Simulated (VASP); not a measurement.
# LiCl (Fm-3m) in VASP: single point with PBE

Aim: the single point of LiCl with PBE.

Program: VASP 6.6.1. These are calculated values, not measurements. Logs are shortened: lines on timing, memory, paths and dates and some standing lists are left out, and cuts for length are marked.

## Step 1: The cell of the first run

Symmetry: Fm-3m, No. 225, cubic system. The conventional cell has a = 5.130 Å, b = 5.130 Å, c = 5.130 Å, α = 90.00°, β = 90.00°, γ = 90.00°. Within 3.4 Å of Cl (site symmetry m-3m) lie 6 Li at 2.56 Å. Li (site symmetry m-3m) has 6 Cl at 2.56 Å within 3.4 Å.

## Step 2: Single point, PBE

The input, INCAR:

```
ALGO = Normal
EDIFF = 1E-6
ENCUT = 750
GGA = PE
GGA_COMPAT = False
ISIF = 2
ISMEAR = -1
LASPH = True
LCHARG = False
LREAL = False
LWAVE = False
NBANDS = 12
NELM = 120
PREC = Accurate
SIGMA = 0.04
```

The input, KPOINTS:

```
k-points
0
Gamma
  4 4 4
```

The input, POSCAR:

```
LiCl
1.0
    0.0000000000      2.5647700000      2.5647700000
    2.5647700000      0.0000000000      2.5647700000
    2.5647700000      2.5647700000      0.0000000000
Cl Li
1 1
Direct
    0.5000000000      0.5000000000      0.5000000000
    0.0000000000      0.0000000000      0.0000000000
```

Potentials or basis: VASP PAW PBE potentials, release 64 (Cl, Li_sv).

On the command line:

```console
$ cat potpaw_PBE.64/Cl/POTCAR potpaw_PBE.64/Li_sv/POTCAR > POTCAR
$ mpirun -np 1 vasp_std > vasp.out
```

OUTCAR:

```text
EDIFF = 1E-6
   ENCUT = 750
   GGA = PE
   ISIF = 2
   ISMEAR = -1
   LASPH = True
   LREAL = False
   NELM = 120
   PREC = Accurate

 ion  position               nearest neighbor table
   1  0.500  0.500  0.500-   2 2.56   2 2.56   2 2.56   2 2.56   2 2.56   2 2.56
   2  0.000  0.000  0.000-   1 2.56   1 2.56   1 2.56   1 2.56   1 2.56   1 2.56

  LATTYP: Found a face centered cubic cell.
 ALAT       =     5.1295400000

  Lattice vectors:

 A1 = (   0.0000000000,   2.5647700000,   2.5647700000)
 A2 = (   2.5647700000,   0.0000000000,   2.5647700000)
 A3 = (   2.5647700000,   2.5647700000,   0.0000000000)

Analysis of symmetry for initial positions (statically):
=====================================================================
 Subroutine PRICEL returns:
 Original cell was already a primitive cell.

 Routine SETGRP: Setting up the symmetry group for a
 face centered cubic supercell.

 Subroutine GETGRP returns: Found 48 space group operations
 (whereof 48 operations were pure point group operations)
 out of a pool of 48 trial point group operations.

The static configuration has the point symmetry O_h .

Analysis of symmetry for dynamics (positions and initial velocities):
=====================================================================
 Subroutine PRICEL returns:
 Original cell was already a primitive cell.

 Routine SETGRP: Setting up the symmetry group for a
 face centered cubic supercell.

 Subroutine GETGRP returns: Found 48 space group operations
 (whereof 48 operations were pure point group operations)
 out of a pool of 48 trial point group operations.

The dynamic configuration has the point symmetry O_h .

 Subroutine INISYM returns: Found 48 space group operations
 (whereof 48 operations are pure point group operations),
 and found     1 'primitive' translations

----------------------------------------------------------------------------------------

                                     Primitive cell

  volume of cell :      33.7423

  direct lattice vectors                    reciprocal lattice vectors
     0.000000000  2.564770000  2.564770000    -0.194949255  0.194949255  0.194949255
     2.564770000  0.000000000  2.564770000     0.194949255 -0.194949255  0.194949255
     2.564770000  2.564770000  0.000000000     0.194949255  0.194949255 -0.194949255

  length of vectors
     3.627132518  3.627132518  3.627132518     0.337662014  0.337662014  0.337662014

  position of ions in fractional coordinates (direct lattice)
     0.500000000  0.500000000  0.500000000
     0.000000000  0.000000000  0.000000000

  ion indices of the primitive-cell ions
   primitive index   ion index
                 1           1
                 2           2

----------------------------------------------------------------------------------------

 KPOINTS: k-points

Automatic generation of k-mesh.
 Grid dimensions read from file:
 generate k-points for:    4    4    4

 Generating k-lattice:

  Cartesian coordinates                     Fractional coordinates (reciprocal lattice)
    -0.048737314  0.048737314  0.048737314     0.250000000  0.000000000  0.000000000
     0.048737314 -0.048737314  0.048737314     0.000000000  0.250000000  0.000000000
     0.048737314  0.048737314 -0.048737314     0.000000000  0.000000000  0.250000000

  Length of vectors
     0.084415504  0.084415504  0.084415504

  Shift w.r.t. Gamma in fractional coordinates (k-lattice)
     0.000000000  0.000000000  0.000000000

 Subroutine IBZKPT returns following result:
 ===========================================

 Found      8 irreducible k-points:

 Following reciprocal coordinates:
            Coordinates               Weight
  0.000000  0.000000  0.000000      1.000000
  0.250000  0.000000  0.000000      8.000000
  0.500000  0.000000  0.000000      4.000000
  0.250000  0.250000  0.000000      6.000000
  0.500000  0.250000  0.000000     24.000000
 -0.250000  0.250000  0.000000     12.000000
  0.500000  0.500000  0.000000      3.000000
 -0.250000  0.500000  0.250000      6.000000
   k-points           NKPTS =      8   k-points in BZ     NKDIM =      8   number of bands    NBANDS=     12
   number of dos      NEDOS =    301   number of ions     NIONS =      2
   total plane-waves  NPLWV =  32768
   dimension x,y,z NGX =    32 NGY =   32 NGZ =   32
   dimension x,y,z NGXF=    64 NGYF=   64 NGZF=   64
   ions per type =               1   1
   NGX,Y,Z   is equivalent  to a cutoff of  14.67, 14.67, 14.67 a.u.
   NGXF,Y,Z  is equivalent  to a cutoff of  29.33, 29.33, 29.33 a.u.
 SYSTEM =  unknown system
   PREC   = accura    normal or accurate (medium, high low for compatibility)
   ISTART =      0    job   : 0-new  1-cont  2-samecut
   ICHARG =      2    charge: 1-file 2-atom 10-const
   ISPIN  =      1    spin polarized calculation?
   LNONCOLLINEAR =      F non collinear calculations
   LSORBIT =      F    spin-orbit coupling
   LASPH  =      T    aspherical Exc in radial PAW
   ENCUT  =  750.0 eV  55.12 Ry    7.42 a.u.   8.10  8.10  8.10*2*pi/ulx,y,z
   NELM   =    120;   NELMIN=  2; NELMDL= -5     # of ELM steps
   EDIFF  = 0.1E-05   stopping-criterion for ELM
   LREAL  =      F    real-space projection
   EDIFFG = 0.1E-04   stopping-criterion for IOM
   NSW    =      0    number of steps for IOM
   IBRION =     -1    ionic relax: 0-MD 1-quasi-New 2-CG
   NFREE  =      0    steps in history (QN), initial steepest desc. (CG)
   ISIF   =      2    stress and relaxation
   ISYM   =      2    0-nonsym 1-usesym 2-fastsym
   POTIM  = 0.5000    time-step for ionic-motion
   TEBEG  =    0.0;   TEEND  =   0.0 temperature during run
   PSTRESS=    0.0 pullay stress
   NELECT =      10.0000    total number of electrons
   NUPDOWN=      -1.0000    fix difference up-down
   EMIN   =  10.00;   EMAX   =-10.00  energy-range for DOS
   EFERMI =   0.00;   METHOD = LEGACY
   ISMEAR =    -1;   SIGMA  =   0.04  broadening in eV -4-tet -1-fermi 0-gaus
   EFERMI_NEDOS =   21; number of points for ismear=-14 and -15
   IALGO  =     38    algorithm
   IMIX   =      4    mixing-type and parameters
     AMIX     =   0.40;   BMIX     =  1.00
     AMIX_MAG =   1.60;   BMIX_MAG =  1.00
  volume/ion in A,a.u.               =      16.87       113.85
  Fermi-wavevector in a.u.,A,eV,Ry     =   1.091482  2.062601 16.209056  1.191332
  Thomas-Fermi vector in A             =   2.227728
   LORBIT       =      0    0 simple, 1 ext, 2 COOP (PROOUT), +10 PAW based schemes
   GGA     = PE    functional components
   LHFCALC =     F    Hartree Fock is set to
   AEXX    =    0.0000 exact exchange contribution
   IVDW    =     0    specifies the selected vdW correction
   LEPSILON=     F    determine dielectric tensor
   LRPA    =     F    only Hartree local field effects (RPA)
 non-spin polarized calculation
  energy-cutoff  :      750.00
  volume of cell :       33.74
 maximum number of plane-waves:      1591
   NGX = 17   NGY = 17   NGZ = 17

 number of electron      10.0000002 magnetization

 Free energy of the ion-electron system (eV)
  ---------------------------------------------------
  ext. energy  EPLUGINS =         0.00000000
  ---------------------------------------------------
  free energy    TOTEN  =        -7.37685506 eV

  energy without entropy =       -7.37685506  energy(sigma->0) =       -7.37685506

 E-fermi :   1.6039     XC(G=0):  -8.7281

 val. band max:        0.5847136825   @ k =   0.0000   0.0000   0.0000
 cond. band min:       6.9160081904   @ k =   0.0000   0.0000   0.0000
 fundamental gap:      6.3312945079
 Fermi energy:         1.6038742516

 k-point     1 :       0.0000    0.0000    0.0000
  band No.  band energies     occupation
      1     -42.9397      2.00000
      2     -12.8117      2.00000
      3       0.5847      2.00000
      4       0.5847      2.00000
      5       0.5847      2.00000
      6       6.9160      0.00000
      7      12.5204      0.00000
      8      12.5204      0.00000
      9      12.5204      0.00000
     10      15.1098      0.00000
     11      15.1099      0.00000
     12      15.2044      0.00000

 k-point     2 :       0.2500    0.0000    0.0000
  band No.  band energies     occupation
      1     -42.9383      2.00000
      2     -12.5434      2.00000
      3      -0.9957      2.00000
      4       0.4500      2.00000
      5       0.4500      2.00000
      6       7.8055      0.00000
      7      11.2749      0.00000
      8      11.2749      0.00000
      9      11.5643      0.00000
     10      14.5345      0.00000
     11      14.5345      0.00000
     12      16.1350      0.00000

 k-point     3 :       0.5000    0.0000    0.0000
  band No.  band energies     occupation
      1     -42.9369      2.00000
      2     -12.2417      2.00000
      3      -2.2300      2.00000
      4       0.3289      2.00000
      5       0.3289      2.00000
      6       7.3418      0.00000
      7      10.0817      0.00000
      8      10.0817      0.00000
      9      13.5527      0.00000
     10      17.4782      0.00000
     11      17.7191      0.00000
     12      17.7191      0.00000

 k-point     4 :       0.2500    0.2500    0.0000
  band No.  band energies     occupation
      1     -42.9379      2.00000
      2     -12.4428      2.00000
      3      -0.9237      2.00000
      4      -0.0042      2.00000
      5      -0.0042      2.00000
      6       9.1257      0.00000
      7      10.1347      0.00000
      8      10.3209      0.00000
      9      13.1182      0.00000
     10      13.1182      0.00000
     11      16.1842      0.00000
     12      18.1858      0.00000

 k-point     5 :       0.5000    0.2500    0.0000
  band No.  band energies     occupation
      1     -42.9366      2.00000
      2     -12.1242      2.00000
      3      -1.9008      2.00000
      4      -0.7055      2.00000
      5      -0.1282      2.00000
      6       8.7538      0.00000
      7      10.1862      0.00000
      8      11.5124      0.00000
      9      11.8592      0.00000
     10      15.0804      0.00000
     11      18.2014      0.00000
     12      19.1221      0.00000

 k-point     6 :      -0.2500    0.2500    0.0000
  band No.  band energies     occupation
      1     -42.9370      2.00000
      2     -12.2388      2.00000
      3      -1.5153      2.00000
      4      -0.8537      2.00000
      5       0.3044      2.00000
      6       8.7687      0.00000
      7      10.7932      0.00000
      8      10.7999      0.00000
      9      11.3590      0.00000
     10      14.9647      0.00000
     11      17.7419      0.00000
     12      18.0472      0.00000

 k-point     7 :       0.5000    0.5000    0.0000
  band No.  band energies     occupation
      1     -42.9361      2.00000
      2     -11.9970      2.00000
      3      -2.3083      2.00000
      4      -0.5162      2.00000
      5      -0.5162      2.00000
      6       8.4544      0.00000
      7       8.8754      0.00000
      8      13.0236      0.00000
      9      14.7003      0.00000
     10      14.7003      0.00000
     11      17.6049      0.00000
     12      19.1920      0.00000

 k-point     8 :      -0.2500    0.5000    0.2500
  band No.  band energies     occupation
      1     -42.9361      2.00000
      2     -12.0055      2.00000
      3      -1.5348      2.00000
      4      -1.5348      2.00000
      5      -0.4755      2.00000
      6      10.1266      0.00000
      7      10.7262      0.00000
      8      11.0239      0.00000
      9      11.0239      0.00000
     10      16.5304      0.00000
     11      16.5304      0.00000
     12      19.2381      0.00000

------------------------ aborting loop because EDIFF is reached ----------------------------------------

  FORCE on cell =-STRESS in cart. coord.  units (eV):
  Direction    XX          YY          ZZ          XY          YZ          ZX
  --------------------------------------------------------------------------------------
  -------------------------------------------------------------------------------------
  Total        0.0891074      0.0891074      0.0891074      0.0000000      0.0000000     -0.0000000
  in kB        4.2310600      4.2310600      4.2310600      0.0000000      0.0000000     -0.0000000
  external PRESSURE =       4.2310600 kB  Pullay stress =       0.0000000 kB

 VOLUME and BASIS-vectors are now :
 -----------------------------------------------------------------------------
  energy-cutoff  :      750.00
  volume of cell :       33.74
      direct lattice vectors                 reciprocal lattice vectors
     0.000000000  2.564770000  2.564770000    -0.194949255  0.194949255  0.194949255
     2.564770000  0.000000000  2.564770000     0.194949255 -0.194949255  0.194949255
     2.564770000  2.564770000  0.000000000     0.194949255  0.194949255 -0.194949255

 POSITION                                       TOTAL-FORCE (eV/Angst)
 -----------------------------------------------------------------------------------
      2.56477      2.56477      2.56477         0.000000      0.000000      0.000000
      0.00000      0.00000      0.00000         0.000000      0.000000      0.000000
 -----------------------------------------------------------------------------------
    total drift:                               -0.000000     -0.000000      0.000000

  FREE ENERGIE OF THE ION-ELECTRON SYSTEM (eV)
  ---------------------------------------------------
  free  energy   TOTEN  =        -7.3768550563 eV

  energy  without entropy=       -7.3768550563  energy(sigma->0) =       -7.37685506
```

Run time: 4.6 s. Hardware: 1 thread of AMD EPYC 7R13 (Zen 3), shared host; peak memory 0.13 GiB.

What came out:

| Item | Value |
| --- | --- |
| Free energy | -7.3769 eV |
| Pressure | 0.4 GPa |
| Band gap on the k mesh | 6.33 eV |

Levels at points of the mesh, in eV from the valence-band top:
| k point | band 2 | band 3 | band 4 | band 5 | band 6 | band 7 | band 8 | band 9 |
| --- | --- | --- | --- | --- | --- | --- | --- | --- |
| (0.00, 0.00, 0.00) | -13.40 | 0.00 | 0.00 | 0.00 | 6.33 | 11.94 | 11.94 | 11.94 |
| (0.50, 0.00, 0.00) | -12.83 | -2.81 | -0.26 | -0.26 | 6.76 | 9.50 | 9.50 | 12.97 |
| (0.50, 0.50, 0.00) | -12.58 | -2.89 | -1.10 | -1.10 | 7.87 | 8.29 | 12.44 | 14.12 |

Caveat: the k points lie up to 0.53 Å⁻¹ apart. A hybrid or GW would open this gap; PBE tends to underestimate it.
